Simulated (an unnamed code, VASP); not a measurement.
# Ir in VASP and in the unnamed code

```
Ir
1.0
     0.00000    2.02172    1.71847
     2.02172    0.00000    1.71847
     2.02172    2.02172    0.00000
Ir
1
Direct
  0.00000 0.00000 0.00000
```

Alike in both runs: task single point; functional PBEsol; k mesh 30 × 30 × 30; occupations gaussian, width 0.15 eV; no spin polarisation.

|  | VASP | unnamed code |
| --- | --- | --- |
| version | VASP 6.6.1 | unnamed code |
| potentials or method | VASP PAW PBE potentials, release 64 (Ir_sv_GW) | scalar-relativistic, plane waves, PAW |
| plane-wave cutoff (eV) | 560 | 420 |
| valence electrons in the cell | 17 | 17 |

The unnamed code gave:

```
gap on the k mesh at the Fermi level (eV)                     : none
pressure (GPa)                                                : 5.1
traceless stress, the component that is largest in VASP (GPa) : 32.64
```

Question: Estimate VASP's values.

Answer: gap on the k mesh at the Fermi level (eV): none; pressure (GPa): 3.2; traceless stress, the component that is largest in VASP (GPa): 32.53.

VASP's potentials were made for PBE, not for PBEsol. A gap of «none» marks a metal or a gap that the smearing closes. The functional is the same, so the differences come from potentials, cutoffs and numerics.

Neither program's run includes spin-orbit coupling.

Time and hardware:

|  | VASP | unnamed code |
| --- | --- | --- |
| wall time | not given | 61 s |
| run on | 1 core | 1 thread |
| processor | Intel Xeon 6975P-C (Granite Rapids) | Intel Xeon at 2.5 GHz (Skylake/Cascade Lake) |
| launch command | `mpirun -np 1 vasp_std > vasp.out` | `dft run input.yaml --threads 1 --pin off --max-ram 2560MiB --backend cpu --events-out ev --progress --plain --runs-dir out` |

Each time is that of a single run on a shared host, so it is rough. A run may also have computed things that aren't shown. The unnamed code was a development build.
